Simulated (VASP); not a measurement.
# CaSb3 (P6/mmm) in VASP: notebook

The runs below take CaSb3 through single point, relaxation of cell and atoms, with PBE.

Program: VASP 6.6.1. These are calculated values, not measurements. Logs are shortened: lines on timing, memory, paths and dates and some standing lists are left out, and cuts for length are marked.

### Step 1. The cell of the first run

Symmetry: P6/mmm, No. 191, hexagonal system. Conventional cell: a = 6.307 Å, b = 6.307 Å, c = 3.383 Å, α = 90.00°, β = 90.00°, γ = 120.00°. Ca (site symmetry 6/mmm) has 2 Ca at 3.38 Å and 12 Sb at 3.58 Å within 4.4 Å. Within 4.1 Å of Sb (site symmetry mmm) lie 6 Sb at 3.15 to 3.38 Å and 4 Ca at 3.58 Å.

The cell was generated, and may not be a known phase.

### Step 2. Single point, PBE

The input, INCAR:

```
PREC = Accurate ; ENCUT = 520
EDIFF = 1E-6 ; ISMEAR = 0
SIGMA = 0.1 ; LREAL = False
LASPH = True ; NELM = 100
ALGO = Normal ; ISIF = 2
LWAVE = False ; LCHARG = False
GGA = PE ; NBANDS = 20
```

The input, KPOINTS:

```
regular mesh
0
Gamma
  9 9 14
```

The input, POSCAR:

```
CaSb3
1.0
    6.3070198217      0.0000000000      0.0000000000
   -3.1535099108      5.4620393878      0.0000000000
    0.0000000000      0.0000000000      3.3827360724
Ca Sb
1 3
Direct
    0.0000000000      0.0000000000      0.0000000000
    0.5000000000      0.0000000000      0.5000000000
    0.0000000000      0.5000000000      0.5000000000
    0.5000000000      0.5000000000      0.5000000000
```

Potentials or basis: VASP PAW PBE potentials, release 64 (Ca_sv, Sb).

Started as:

```bash
> cat potpaw_PBE.64/Ca_sv/POTCAR potpaw_PBE.64/Sb/POTCAR > POTCAR
> mpirun -np 1 vasp_std > vasp.out
```

OUTCAR:

```text
PREC = Accurate
   ENCUT = 520
   EDIFF = 1E-6
   ISMEAR = 0
   LREAL = False
   LASPH = True
   NELM = 100
   ISIF = 2
   GGA = PE

 ion  position               nearest neighbor table
   1  0.000  0.000  0.000-
   2  0.500  0.000  0.500-   4 3.15   4 3.15   3 3.15   3 3.15
   3  0.000  0.500  0.500-   4 3.15   4 3.15   2 3.15   2 3.15
   4  0.500  0.500  0.500-   3 3.15   3 3.15   2 3.15   2 3.15

  LATTYP: Found a hexagonal cell.
 ALAT       =     6.3070198217
 C/A-ratio  =     0.5363446078

  Lattice vectors:

 A1 = (   6.3070198217,   0.0000000000,   0.0000000000)
 A2 = (  -3.1535099108,   5.4620393878,   0.0000000000)
 A3 = (   0.0000000000,   0.0000000000,   3.3827360724)

Analysis of symmetry for initial positions (statically):
=====================================================================
 Subroutine PRICEL returns:
 Original cell was already a primitive cell.

 Routine SETGRP: Setting up the symmetry group for a
 hexagonal supercell.

 Subroutine GETGRP returns: Found 24 space group operations
 (whereof 24 operations were pure point group operations)
 out of a pool of 24 trial point group operations.

The static configuration has the point symmetry D_6h.

Analysis of symmetry for dynamics (positions and initial velocities):
=====================================================================
 Subroutine PRICEL returns:
 Original cell was already a primitive cell.

 Routine SETGRP: Setting up the symmetry group for a
 hexagonal supercell.

 Subroutine GETGRP returns: Found 24 space group operations
 (whereof 24 operations were pure point group operations)
 out of a pool of 24 trial point group operations.

The dynamic configuration has the point symmetry D_6h.

 Subroutine INISYM returns: Found 24 space group operations
 (whereof 24 operations are pure point group operations),
 and found     1 'primitive' translations

----------------------------------------------------------------------------------------

                                     Primitive cell

  volume of cell :     116.5325

  direct lattice vectors                    reciprocal lattice vectors
     6.307019822  0.000000000  0.000000000     0.158553489  0.091540900  0.000000000
    -3.153509911  5.462039388  0.000000000     0.000000000  0.183081799  0.000000000
     0.000000000  0.000000000  3.382736072     0.000000000  0.000000000  0.295618688

  length of vectors
     6.307019822  6.307019822  3.382736072     0.183081799  0.183081799  0.295618688

  position of ions in fractional coordinates (direct lattice)
     0.000000000  0.000000000  0.000000000
     0.500000000  0.000000000  0.500000000
     0.000000000  0.500000000  0.500000000
     0.500000000  0.500000000  0.500000000

  ion indices of the primitive-cell ions
   primitive index   ion index
                 1           1
                 2           2
                 3           3
                 4           4

----------------------------------------------------------------------------------------

 KPOINTS: regular mesh

Automatic generation of k-mesh.
 Grid dimensions read from file:
 generate k-points for:    9    9   14

 Generating k-lattice:

  Cartesian coordinates                     Fractional coordinates (reciprocal lattice)
     0.017617054  0.010171211  0.000000000     0.111111111  0.000000000  0.000000000
     0.000000000  0.020342422  0.000000000     0.000000000  0.111111111  0.000000000
     0.000000000  0.000000000  0.021115621     0.000000000  0.000000000  0.071428571

  Length of vectors
     0.020342422  0.020342422  0.021115621

  Shift w.r.t. Gamma in fractional coordinates (k-lattice)
     0.000000000  0.000000000  0.000000000

 Subroutine IBZKPT returns following result:
 ===========================================

 Found     96 irreducible k-points:

 Following reciprocal coordinates:
            Coordinates               Weight
  0.000000  0.000000  0.000000      1.000000
  0.111111  0.000000  0.000000      6.000000
  0.222222 -0.000000  0.000000      6.000000
  0.333333  0.000000  0.000000      6.000000
  0.444444 -0.000000  0.000000      6.000000
  0.111111  0.111111  0.000000      6.000000
[... 16 lines left out ...]
  0.333333  0.222222  0.071429     24.000000
  0.333333  0.333333  0.071429      4.000000
 [... further k-points ...]
   k-points           NKPTS =     96   k-points in BZ     NKDIM =     96   number of bands    NBANDS=     20
   number of dos      NEDOS =    301   number of ions     NIONS =      4
   total plane-waves  NPLWV =  64512
   dimension x,y,z NGX =    48 NGY =   48 NGZ =   28
   dimension x,y,z NGXF=    96 NGYF=   96 NGZF=   56
   ions per type =               1   3
   NGX,Y,Z   is equivalent  to a cutoff of  12.65, 12.65, 13.76 a.u.
   NGXF,Y,Z  is equivalent  to a cutoff of  25.30, 25.30, 27.52 a.u.
 SYSTEM =  unknown system
   PREC   = accura    normal or accurate (medium, high low for compatibility)
   ISTART =      0    job   : 0-new  1-cont  2-samecut
   ICHARG =      2    charge: 1-file 2-atom 10-const
   ISPIN  =      1    spin polarized calculation?
   LNONCOLLINEAR =      F non collinear calculations
   LSORBIT =      F    spin-orbit coupling
   LASPH  =      T    aspherical Exc in radial PAW
   ENCUT  =  520.0 eV  38.22 Ry    6.18 a.u.  11.73 11.73  6.29*2*pi/ulx,y,z
   NELM   =    100;   NELMIN=  2; NELMDL= -5     # of ELM steps
   EDIFF  = 0.1E-05   stopping-criterion for ELM
   LREAL  =      F    real-space projection
   EDIFFG = 0.1E-04   stopping-criterion for IOM
   NSW    =      0    number of steps for IOM
   IBRION =     -1    ionic relax: 0-MD 1-quasi-New 2-CG
   NFREE  =      0    steps in history (QN), initial steepest desc. (CG)
   ISIF   =      2    stress and relaxation
   ISYM   =      2    0-nonsym 1-usesym 2-fastsym
   POTIM  = 0.5000    time-step for ionic-motion
   TEBEG  =    0.0;   TEEND  =   0.0 temperature during run
   PSTRESS=    0.0 pullay stress
   NELECT =      25.0000    total number of electrons
   NUPDOWN=      -1.0000    fix difference up-down
   EMIN   =  10.00;   EMAX   =-10.00  energy-range for DOS
   EFERMI =   0.00;   METHOD = LEGACY
   ISMEAR =     0;   SIGMA  =   0.10  broadening in eV -4-tet -1-fermi 0-gaus
   EFERMI_NEDOS =   21; number of points for ismear=-14 and -15
   IALGO  =     38    algorithm
   IMIX   =      4    mixing-type and parameters
     AMIX     =   0.40;   BMIX     =  1.00
     AMIX_MAG =   1.60;   BMIX_MAG =  1.00
  volume/ion in A,a.u.               =      29.13       196.60
  Fermi-wavevector in a.u.,A,eV,Ry     =   0.980029  1.851987 13.067820  0.960458
  Thomas-Fermi vector in A             =   2.110928
   LORBIT       =      0    0 simple, 1 ext, 2 COOP (PROOUT), +10 PAW based schemes
   GGA     = PE    functional components
   LHFCALC =     F    Hartree Fock is set to
   AEXX    =    0.0000 exact exchange contribution
   IVDW    =     0    specifies the selected vdW correction
   LEPSILON=     F    determine dielectric tensor
   LRPA    =     F    only Hartree local field effects (RPA)
 non-spin polarized calculation
 Gauss-broadening in eV      SIGMA  =   0.10
  energy-cutoff  :      520.00
  volume of cell :      116.53
 maximum number of plane-waves:      3175
 NGX is ok and might be reduce to    48

 number of electron      24.9999999 magnetization

 Free energy of the ion-electron system (eV)
  ---------------------------------------------------
  ext. energy  EPLUGINS =         0.00000000
  ---------------------------------------------------
  free energy    TOTEN  =       -15.50571465 eV

  energy without entropy =      -15.49455273  energy(sigma->0) =      -15.50013369

 E-fermi :   6.7136     XC(G=0):  -9.5745

 val. band max:        6.7047195016   @ k =   0.1111   0.1111   0.1429
 cond. band min:       6.7351949684   @ k =   0.2222   0.1111   0.2143
 fundamental gap:      0.0304754667
 Fermi energy:         6.7136209779

 k-point     1 :       0.0000    0.0000    0.0000
  band No.  band energies     occupation
      1     -35.2906      2.00000
      2     -16.2755      2.00000
      3     -16.2755      2.00000
      4     -16.2132      2.00000
      5      -5.2725      2.00000
      6      -1.9586      2.00000
[... 12 lines left out ...]
     19      10.5905      0.00000
     20      10.5911      0.00000

 k-point     2 :       0.1111    0.0000    0.0000
  band No.  band energies     occupation
      1     -35.2906      2.00000
      2     -16.2757      2.00000
      3     -16.2756      2.00000
      4     -16.2132      2.00000
      5      -5.2186      2.00000
      6      -2.1850      2.00000
[... 12 lines left out ...]
     19      10.2067      0.00000
     20      10.4628      0.00000

 k-point     3 :       0.2222   -0.0000    0.0000
  band No.  band energies     occupation
      1     -35.2906      2.00000
      2     -16.2761      2.00000
      3     -16.2757      2.00000
      4     -16.2132      2.00000
      5      -5.0604      2.00000
      6      -2.6831      2.00000
[... 12 lines left out ...]
     19      10.2051      0.00000
     20      10.7880      0.00000

 k-point     4 :       0.3333    0.0000    0.0000
  band No.  band energies     occupation
      1     -35.2906      2.00000
      2     -16.2766      2.00000
      3     -16.2758      2.00000
      4     -16.2131      2.00000
      5      -4.8133      2.00000
      6      -3.2244      2.00000
[... 429 lines left out ...]
 k-point    23 :       0.3333    0.2222    0.0714
  band No.  band energies     occupation
      1     -35.2892      2.00000
      2     -16.2749      2.00000
      3     -16.2744      2.00000
      4     -16.2284      2.00000
      5      -4.3314      2.00000
      6      -3.7423      2.00000
[... 12 lines left out ...]
     19      10.2114      0.00000
     20      10.8978      0.00000

 k-point    24 :       0.3333    0.3333    0.0714
  band No.  band energies     occupation
      1     -35.2892      2.00000
      2     -16.2747      2.00000
      3     -16.2747      2.00000
      4     -16.2284      2.00000
      5      -4.0427      2.00000
      6      -4.0427      2.00000
[... 12 lines left out ...]
     19       9.9900      0.00000
     20      10.9519      0.00000

 [... further k-points ...]

------------------------ aborting loop because EDIFF is reached ----------------------------------------

  FORCE on cell =-STRESS in cart. coord.  units (eV):
  Direction    XX          YY          ZZ          XY          YZ          ZX
  --------------------------------------------------------------------------------------
  -------------------------------------------------------------------------------------
  Total        0.0223273      0.0223273      0.0152807      0.0000000     -0.0000000      0.0000000
  in kB        0.3069731      0.3069731      0.2100909      0.0000000     -0.0000000      0.0000000
  external PRESSURE =       0.2746790 kB  Pullay stress =       0.0000000 kB

 VOLUME and BASIS-vectors are now :
 -----------------------------------------------------------------------------
  energy-cutoff  :      520.00
  volume of cell :      116.53
      direct lattice vectors                 reciprocal lattice vectors
     6.307019822  0.000000000  0.000000000     0.158553489  0.091540900  0.000000000
    -3.153509911  5.462039388  0.000000000     0.000000000  0.183081799  0.000000000
     0.000000000  0.000000000  3.382736072     0.000000000  0.000000000  0.295618688

 POSITION                                       TOTAL-FORCE (eV/Angst)
 -----------------------------------------------------------------------------------
      0.00000      0.00000      0.00000         0.000000      0.000000      0.000000
      3.15351      0.00000      1.69137        -0.000000      0.000000      0.000000
     -1.57675      2.73102      1.69137        -0.000000      0.000000      0.000000
      1.57675      2.73102      1.69137         0.000000      0.000000      0.000000
 -----------------------------------------------------------------------------------
    total drift:                               -0.000000      0.000000     -0.000000

  FREE ENERGIE OF THE ION-ELECTRON SYSTEM (eV)
  ---------------------------------------------------
  free  energy   TOTEN  =       -15.5057146457 eV

  energy  without entropy=      -15.4945527264  energy(sigma->0) =      -15.50013369
```

It took 2.5 min on 1 thread of AMD EPYC 7R13 (Zen 3), shared host; peak memory 0.35 GiB.

What came out:

- Free energy: -15.5057 eV
- Pressure: 0.0 GPa
- Band gap on the k mesh: zero (an odd number of electrons rules out a gap without spin polarisation)

Levels at points of the mesh, in eV from the Fermi level:
```tsv
k point	band 9	band 10	band 11	band 12	band 13	band 14	band 15	band 16	band 17	band 18
(0.00, 0.00, 0.00)	-4.19	-4.19	-0.93	1.41	2.19	2.46	2.80	2.80	3.57	3.57
(0.00, 0.00, 0.50)	-4.38	-3.23	-3.23	-2.53	-2.53	2.05	2.21	2.71	2.71	3.10
```

Caveat: spin-orbit coupling is left out, which moves the levels of the heavy elements; an odd number of electrons without spin polarisation forces a metal; a magnetic or distorted state may lie lower.

### Step 3. Relaxation of cell and atoms, PBE

This run uses another cell than the first one, of 28.81 Å³/atom.

The input, INCAR:

```
ALGO = Normal
EDIFF = 1E-6
EDIFFG = -0.01
ENCUT = 600
GGA = PE
IBRION = 2
ISIF = 3
ISMEAR = 0
LASPH = T
LCHARG = F
LREAL = F
LWAVE = F
NELM = 100
NSW = 100
PREC = Accurate
SIGMA = 0.1
```

The input, KPOINTS:

```
k-points
0
Gamma
  9 9 14
```

The input, POSCAR:

```
CaSb3
1.0
    6.3077141602      0.0000000000      0.0000000000
   -3.1538570801      5.4626407025      0.0000000000
    0.0000000000      0.0000000000      3.3444135475
Ca Sb
1 3
Direct
    0.0000000000      0.0000000000      0.0000000000
    0.5000000000      0.0000000000      0.5000000000
    0.0000000000      0.5000000000      0.5000000000
    0.5000000000      0.5000000000      0.5000000000
```

Potentials or basis: VASP PAW PBE potentials, release 64 (Ca_sv, Sb).

Started as:

```bash
> cat potpaw_PBE.64/Ca_sv/POTCAR potpaw_PBE.64/Sb/POTCAR > POTCAR
> mpirun -np 1 vasp_std > vasp.out
```

It took 7.9 min on 1 thread of AMD EPYC 7R13 (Zen 3), shared host; peak memory 0.38 GiB.

Results (log left out):

```
Free energy                           : -15.5057 eV
Relaxed volume                        : 29.15 Å³/atom
Relaxed cell                          : a = 6.311 Å, b = 6.311 Å, c = 3.381 Å, α = 90.00°, β = 90.00°, γ = 120.00°
Space group after relaxing (to 0.1 Å) : P6/mmm (No. 191)
Energy gained by relaxing             : 0.8 meV/atom
Ionic steps                           : 5
Pressure after relaxing               : 0.0 GPa
Band gap on the k mesh                : zero (an odd number of electrons rules out a gap without spin polarisation)
```

Step by step:
```csv
step,energy change (eV),largest force (eV/Å),pressure (GPa),volume (Å³)
1,0.0000,0.0000,0.50,115.24
2,-0.0026,0.0000,-0.11,116.74
3,-0.0026,0.0000,-0.08,116.66
4,-0.0031,0.0000,-0.03,116.62
5,-0.0033,0.0000,0.00,116.59
```

Final structure:
```
Ca Sb
1.0
     6.31077    0.00000    0.00000
    -3.15538    5.46528    0.00000
     0.00000    0.00000    3.38052
Ca Sb
1 3
Direct
  0.00000 0.00000 0.00000
  0.50000 0.00000 0.50000
  0.00000 0.50000 0.50000
  0.50000 0.50000 0.50000
```

Levels at points of the mesh, in eV from the Fermi level:
```tsv
k point	band 10	band 11	band 12	band 13	band 14	band 15	band 16
(0.00, 0.00, 0.00)	-4.18	-0.94	1.43	2.18	2.45	2.79	2.79
(0.00, 0.00, 0.50)	-3.22	-3.22	-2.53	-2.53	2.05	2.21	2.71
```

Caveat: spin-orbit coupling is left out, which moves the levels of the heavy elements; an odd number of electrons without spin polarisation forces a metal; a magnetic or distorted state may lie lower.

[end of part 1 of 2]

The gap in the log of VASP goes by the Fermi energy; the results here count the filled bands.